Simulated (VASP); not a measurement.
# In6O (Im-3m) in VASP: further runs

Runs on In6O. Level: PBE. Tasks: single point.

All numbers are computed with VASP 6.6.1; they aren't measurements. Logs are shortened: lines on timing, memory, paths and dates and some standing lists are left out, and cuts for length are marked.

## Step 1: The cell of the first run

Symmetry: Im-3m, No. 229, cubic system. Conventional cell: a = 7.801 Å, b = 7.801 Å, c = 7.801 Å, α = 90.00°, β = 90.00°, γ = 90.00°. Within 3.2 Å of In (site symmetry 4mm) lie 1 O at 2.39 Å and 1 In at 3.02 Å. Within 3.2 Å of O (site symmetry m-3m) lie 6 In at 2.39 Å.

The cell was built from a structure type or drawn by symmetry, and may not be a known phase.

## Step 2: Single point, PBE

Contents of INCAR:

```
  PREC = Accurate
  ENCUT = 600
  EDIFF = 1E-6
  ISMEAR = 0
  SIGMA = 0.2
  LREAL = F
  LASPH = T
  NELM = 120
  ALGO = Normal
  ISIF = 2
  LWAVE = F
  LCHARG = F
  GGA = PE
  NBANDS = 51
  GGA_COMPAT = F
```

Contents of KPOINTS:

```
regular mesh
0
Gamma
  3 3 3
```

Contents of POSCAR:

```
In6O
1.0
   -3.9003095644      3.9003095644      3.9003095644
    3.9003095644     -3.9003095644      3.9003095644
    3.9003095644      3.9003095644     -3.9003095644
In O
6 1
Direct
    0.0000000000      0.3066609889      0.3066609889
    0.0000000000      0.6933390111      0.6933390111
    0.3066609889      0.0000000000      0.3066609889
    0.6933390111      0.0000000000      0.6933390111
    0.3066609889      0.3066609889      0.0000000000
    0.6933390111      0.6933390111      0.0000000000
    0.0000000000      0.0000000000      0.0000000000
```

Potentials or basis: VASP PAW PBE potentials, release 64 (In_d, O).

The run is started by

```bash
cat potpaw_PBE.64/In_d/POTCAR potpaw_PBE.64/O/POTCAR > POTCAR
mpirun -np 1 vasp_std > vasp.out
```

OUTCAR:

```text
PREC = Accurate
   ENCUT = 600
   EDIFF = 1E-6
   ISMEAR = 0
   LREAL = F
   LASPH = T
   NELM = 120
   ISIF = 2
   GGA = PE

 ion  position               nearest neighbor table
   1  0.000  0.307  0.307-   7 2.39   2 3.02   5 3.38   3 3.38   4 3.38   6 3.38
   2  0.000  0.693  0.693-   7 2.39   1 3.02   5 3.38   4 3.38   6 3.38   3 3.38
   3  0.307  0.000  0.307-   7 2.39   4 3.02   5 3.38   1 3.38   2 3.38   6 3.38
   4  0.693  0.000  0.693-   7 2.39   3 3.02   2 3.38   5 3.38   6 3.38   1 3.38
   5  0.307  0.307  0.000-   7 2.39   6 3.02   1 3.38   3 3.38   2 3.38   4 3.38
   6  0.693  0.693  0.000-   7 2.39   5 3.02   2 3.38   4 3.38   3 3.38   1 3.38
   7  0.000  0.000  0.000-   1 2.39   2 2.39   3 2.39   4 2.39   5 2.39   6 2.39

  LATTYP: Found a body centered cubic cell.
 ALAT       =     7.8006191288

  Lattice vectors:

 A1 = (  -3.9003095644,   3.9003095644,   3.9003095644)
 A2 = (   3.9003095644,  -3.9003095644,   3.9003095644)
 A3 = (   3.9003095644,   3.9003095644,  -3.9003095644)

Analysis of symmetry for initial positions (statically):
=====================================================================
 Subroutine PRICEL returns:
 Original cell was already a primitive cell.

 Routine SETGRP: Setting up the symmetry group for a
 body centered cubic supercell.

 Subroutine GETGRP returns: Found 48 space group operations
 (whereof 48 operations were pure point group operations)
 out of a pool of 48 trial point group operations.

The static configuration has the point symmetry O_h .

Analysis of symmetry for dynamics (positions and initial velocities):
=====================================================================
 Subroutine PRICEL returns:
 Original cell was already a primitive cell.

 Routine SETGRP: Setting up the symmetry group for a
 body centered cubic supercell.

 Subroutine GETGRP returns: Found 48 space group operations
 (whereof 48 operations were pure point group operations)
 out of a pool of 48 trial point group operations.

The dynamic configuration has the point symmetry O_h .

 Subroutine INISYM returns: Found 48 space group operations
 (whereof 48 operations are pure point group operations),
 and found     1 'primitive' translations

----------------------------------------------------------------------------------------

                                     Primitive cell

  volume of cell :     237.3325

[... 80 lines left out ...]
   NSW    =      0    number of steps for IOM
   IBRION =     -1    ionic relax: 0-MD 1-quasi-New 2-CG
   NFREE  =      0    steps in history (QN), initial steepest desc. (CG)
   ISIF   =      2    stress and relaxation
   ISYM   =      2    0-nonsym 1-usesym 2-fastsym
   POTIM  = 0.5000    time-step for ionic-motion
   TEBEG  =    0.0;   TEEND  =   0.0 temperature during run
   PSTRESS=    0.0 pullay stress
   NELECT =      84.0000    total number of electrons
   NUPDOWN=      -1.0000    fix difference up-down
   EMIN   =  10.00;   EMAX   =-10.00  energy-range for DOS
   EFERMI =   0.00;   METHOD = LEGACY
   ISMEAR =     0;   SIGMA  =   0.20  broadening in eV -4-tet -1-fermi 0-gaus
   EFERMI_NEDOS =   21; number of points for ismear=-14 and -15
   IALGO  =     38    algorithm
   IMIX   =      4    mixing-type and parameters
     AMIX     =   0.40;   BMIX     =  1.00
     AMIX_MAG =   1.60;   BMIX_MAG =  1.00
  volume/ion in A,a.u.               =      33.90       228.80
  Fermi-wavevector in a.u.,A,eV,Ry     =   1.158019  2.188338 18.245508  1.341007
  Thomas-Fermi vector in A             =   2.294625
   LORBIT       =      0    0 simple, 1 ext, 2 COOP (PROOUT), +10 PAW based schemes
   GGA     = PE    functional components
   LHFCALC =     F    Hartree Fock is set to
   AEXX    =    0.0000 exact exchange contribution
   IVDW    =     0    specifies the selected vdW correction
   LEPSILON=     F    determine dielectric tensor
   LRPA    =     F    only Hartree local field effects (RPA)
 non-spin polarized calculation
 Gauss-broadening in eV      SIGMA  =   0.20
  energy-cutoff  :      600.00
  volume of cell :      237.33
 maximum number of plane-waves:      7944
 NGX is ok and might be reduce to    54
   NGX = 27   NGY = 27   NGZ = 27

 number of electron      84.0000026 magnetization

 Free energy of the ion-electron system (eV)
  ---------------------------------------------------
  ext. energy  EPLUGINS =         0.00000000
  ---------------------------------------------------
  free energy    TOTEN  =       -19.69238036 eV

  energy without entropy =      -19.54165388  energy(sigma->0) =      -19.61701712

 E-fermi :   3.9453     XC(G=0):  -8.4942

 val. band max:        3.9376957409   @ k =   0.0000   0.0000   0.0000
 cond. band min:       4.0066006582   @ k =   0.3333   0.3333   0.0000
 fundamental gap:      0.0689049174
 Fermi energy:         3.9453493629

 k-point     1 :       0.0000    0.0000    0.0000
  band No.  band energies     occupation
      1     -14.9331      2.00000
      2     -10.6417      2.00000
      3     -10.6417      2.00000
      4     -10.6417      2.00000
      5     -10.6376      2.00000
      6     -10.6376      2.00000
[... 205 lines left out ...]
     50       7.4701      0.00000
     51       7.6492      0.00000

------------------------ aborting loop because EDIFF is reached ----------------------------------------

  FORCE on cell =-STRESS in cart. coord.  units (eV):
  Direction    XX          YY          ZZ          XY          YZ          ZX
  --------------------------------------------------------------------------------------
  -------------------------------------------------------------------------------------
  Total        0.3731754      0.3731754      0.3731754      0.0000000      0.0000000     -0.0000000
  in kB        2.5192216      2.5192216      2.5192216      0.0000000      0.0000000     -0.0000000
  external PRESSURE =       2.5192216 kB  Pullay stress =       0.0000000 kB

 VOLUME and BASIS-vectors are now :
 -----------------------------------------------------------------------------
  energy-cutoff  :      600.00
  volume of cell :      237.33
      direct lattice vectors                 reciprocal lattice vectors
    -3.900309564  3.900309564  3.900309564     0.000000000  0.128194953  0.128194953
     3.900309564 -3.900309564  3.900309564     0.128194953  0.000000000  0.128194953
     3.900309564  3.900309564 -3.900309564     0.128194953  0.128194953  0.000000000

 POSITION                                       TOTAL-FORCE (eV/Angst)
 -----------------------------------------------------------------------------------
      2.39215      0.00000      0.00000         0.068935      0.000000     -0.000000
      5.40847      0.00000      0.00000        -0.068935      0.000000     -0.000000
      0.00000      2.39215      0.00000         0.000000      0.068935     -0.000000
      0.00000      5.40847      0.00000         0.000000     -0.068935     -0.000000
      0.00000      0.00000      2.39215         0.000000      0.000000      0.068935
      0.00000      0.00000      5.40847        -0.000000     -0.000000     -0.068935
      0.00000      0.00000      0.00000         0.000000      0.000000     -0.000000
 -----------------------------------------------------------------------------------
    total drift:                               -0.000000     -0.000000      0.000000

  FREE ENERGIE OF THE ION-ELECTRON SYSTEM (eV)
  ---------------------------------------------------
  free  energy   TOTEN  =       -19.6923803578 eV

  energy  without entropy=      -19.5416538773  energy(sigma->0) =      -19.61701712
```

Wall time 4.6 min (1 thread of Intel Xeon 8259CL, shared host); peak memory 0.41 GiB.

What came out:

```yaml
Free_energy: -19.6924 eV
Pressure: 0.3 GPa
Largest_force: 0.069 eV/Å
Band_gap_on_the_k_mesh: zero (bands 42 and 43 overlap by 0.29 eV)
```

Forces in eV/Å, atoms in the order of the input:
```
In   0.069  0.000  0.000
In  -0.069  0.000  0.000
In   0.000  0.069  0.000
In   0.000 -0.069  0.000
In   0.000  0.000  0.069
In   0.000  0.000 -0.069
O    0.000  0.000  0.000
```

Caveat: the k points lie up to 0.38 Å⁻¹ apart; spin-orbit coupling is left out, which moves the levels of the heavy elements.

## Step 3: Single point, PBE

This run uses another cell than the first one, of 39.48 Å³/atom.

Contents of INCAR:

```
PREC = Accurate
ENCUT = 600
EDIFF = 1E-6
ISMEAR = 0
SIGMA = 0.2
LREAL = False
LASPH = True
NELM = 120
ALGO = Normal
ISIF = 2
LWAVE = False
LCHARG = False
GGA = PE
NBANDS = 51
GGA_COMPAT = False
```

Contents of KPOINTS:

```
regular mesh
0
Gamma
  4 4 4
```

Contents of POSCAR:

```
In6O
1.0
   -4.1034074384      4.1034074384      4.1034074384
    4.1034074384     -4.1034074384      4.1034074384
    4.1034074384      4.1034074384     -4.1034074384
In O
6 1
Direct
    0.5000000000      0.7500000000      0.2500000000
    0.5000000000      0.2500000000      0.7500000000
    0.2500000000      0.5000000000      0.7500000000
    0.7500000000      0.5000000000      0.2500000000
    0.7500000000      0.2500000000      0.5000000000
    0.2500000000      0.7500000000      0.5000000000
    0.0000000000      0.0000000000      0.0000000000
```

Potentials or basis: VASP PAW PBE potentials, release 64 (In_d, O).

The run is started by

```bash
cat potpaw_PBE.64/In_d/POTCAR potpaw_PBE.64/O/POTCAR > POTCAR
mpirun -np 1 vasp_std > vasp.out
```

OUTCAR:

```text
PREC = Accurate
   ENCUT = 600
   EDIFF = 1E-6
   ISMEAR = 0
   LREAL = False
   LASPH = True
   NELM = 120
   ISIF = 2
   GGA = PE

 ion  position               nearest neighbor table
   1  0.500  0.750  0.250-   4 2.90   5 2.90   6 2.90   3 2.90
   2  0.500  0.250  0.750-   3 2.90   4 2.90   5 2.90   6 2.90
   3  0.250  0.500  0.750-   1 2.90   2 2.90   6 2.90   5 2.90
   4  0.750  0.500  0.250-   1 2.90   5 2.90   6 2.90   2 2.90
   5  0.750  0.250  0.500-   2 2.90   3 2.90   4 2.90   1 2.90
   6  0.250  0.750  0.500-   1 2.90   2 2.90   3 2.90   4 2.90
   7  0.000  0.000  0.000-

  LATTYP: Found a body centered cubic cell.
 ALAT       =     8.2068148768

  Lattice vectors:

 A1 = (  -4.1034074384,   4.1034074384,   4.1034074384)
 A2 = (   4.1034074384,  -4.1034074384,   4.1034074384)
 A3 = (   4.1034074384,   4.1034074384,  -4.1034074384)

Analysis of symmetry for initial positions (statically):
=====================================================================
 Subroutine PRICEL returns:
 Original cell was already a primitive cell.

 Routine SETGRP: Setting up the symmetry group for a
 body centered cubic supercell.

 Subroutine GETGRP returns: Found 48 space group operations
 (whereof 48 operations were pure point group operations)
 out of a pool of 48 trial point group operations.

The static configuration has the point symmetry O_h .

Analysis of symmetry for dynamics (positions and initial velocities):
=====================================================================
 Subroutine PRICEL returns:
 Original cell was already a primitive cell.

 Routine SETGRP: Setting up the symmetry group for a
 body centered cubic supercell.

 Subroutine GETGRP returns: Found 48 space group operations
 (whereof 48 operations were pure point group operations)
[... 115 lines left out ...]
     AMIX_MAG =   1.60;   BMIX_MAG =  1.00
  volume/ion in A,a.u.               =      39.48       266.44
  Fermi-wavevector in a.u.,A,eV,Ry     =   1.100703  2.080026 16.484084  1.211546
  Thomas-Fermi vector in A             =   2.237118
   LORBIT       =      0    0 simple, 1 ext, 2 COOP (PROOUT), +10 PAW based schemes
   GGA     = PE    functional components
   LHFCALC =     F    Hartree Fock is set to
   AEXX    =    0.0000 exact exchange contribution
   IVDW    =     0    specifies the selected vdW correction
   LEPSILON=     F    determine dielectric tensor
   LRPA    =     F    only Hartree local field effects (RPA)
 non-spin polarized calculation
 Gauss-broadening in eV      SIGMA  =   0.20
  energy-cutoff  :      600.00
  volume of cell :      276.37
 maximum number of plane-waves:      9264
 NGX is ok and might be reduce to    60
   NGX = 29   NGY = 29   NGZ = 29

 number of electron      84.0000031 magnetization

 Free energy of the ion-electron system (eV)
  ---------------------------------------------------
  ext. energy  EPLUGINS =         0.00000000
  ---------------------------------------------------
  free energy    TOTEN  =       -15.23940623 eV

  energy without entropy =      -14.97843168  energy(sigma->0) =      -15.10891895

 E-fermi :   2.1090     XC(G=0):  -7.6092

 val. band max:        2.0801368543   @ k =   0.2500   0.0000   0.0000
 cond. band min:       2.1153630720   @ k =  -0.2500   0.2500   0.2500
 fundamental gap:      0.0352262177
 Fermi energy:         2.1089538080

 k-point     1 :       0.0000    0.0000    0.0000
  band No.  band energies     occupation
      1     -12.7457      2.00000
      2     -12.7457      2.00000
      3     -12.7457      2.00000
      4     -12.7361      2.00000
      5     -12.7154      2.00000
      6     -12.6722      2.00000
[... 421 lines left out ...]
     50       4.3744      0.00000
     51       7.2017      0.00000

------------------------ aborting loop because EDIFF is reached ----------------------------------------

  FORCE on cell =-STRESS in cart. coord.  units (eV):
  Direction    XX          YY          ZZ          XY          YZ          ZX
  --------------------------------------------------------------------------------------
  -------------------------------------------------------------------------------------
  Total        0.6176897      0.6176897      0.6176897     -0.0000000     -0.0000000     -0.0000000
  in kB        3.5808571      3.5808571      3.5808571     -0.0000000     -0.0000000     -0.0000000
  external PRESSURE =       3.5808571 kB  Pullay stress =       0.0000000 kB

 VOLUME and BASIS-vectors are now :
 -----------------------------------------------------------------------------
  energy-cutoff  :      600.00
  volume of cell :      276.37
      direct lattice vectors                 reciprocal lattice vectors
    -4.103407438  4.103407438  4.103407438     0.000000000  0.121849952  0.121849952
     4.103407438 -4.103407438  4.103407438     0.121849952  0.000000000  0.121849952
     4.103407438  4.103407438 -4.103407438     0.121849952  0.121849952  0.000000000

 POSITION                                       TOTAL-FORCE (eV/Angst)
 -----------------------------------------------------------------------------------
      2.05170      0.00000      4.10341         0.000000      0.000000      0.000000
      2.05170      4.10341      0.00000         0.000000     -0.000000     -0.000000
      4.10341      2.05170      0.00000         0.000000     -0.000000      0.000000
      0.00000      2.05170      4.10341         0.000000     -0.000000     -0.000000
      0.00000      4.10341      2.05170        -0.000000     -0.000000     -0.000000
      4.10341      0.00000      2.05170         0.000000      0.000000      0.000000
      0.00000      0.00000      0.00000         0.000000     -0.000000      0.000000
 -----------------------------------------------------------------------------------
    total drift:                               -0.000000     -0.000000     -0.000000

  FREE ENERGIE OF THE ION-ELECTRON SYSTEM (eV)
  ---------------------------------------------------
  free  energy   TOTEN  =       -15.2394062259 eV

  energy  without entropy=      -14.9784316752  energy(sigma->0) =      -15.10891895
```

Wall time 5.4 min (1 thread of Intel Xeon 8259CL, shared host); peak memory 0.55 GiB.

Results:

```
Free energy            : -15.2394 eV
Pressure               : 0.4 GPa
Band gap on the k mesh : zero (bands 42 and 43 overlap by 0.66 eV)
```

Caveat: spin-orbit coupling is left out, which moves the levels of the heavy elements.
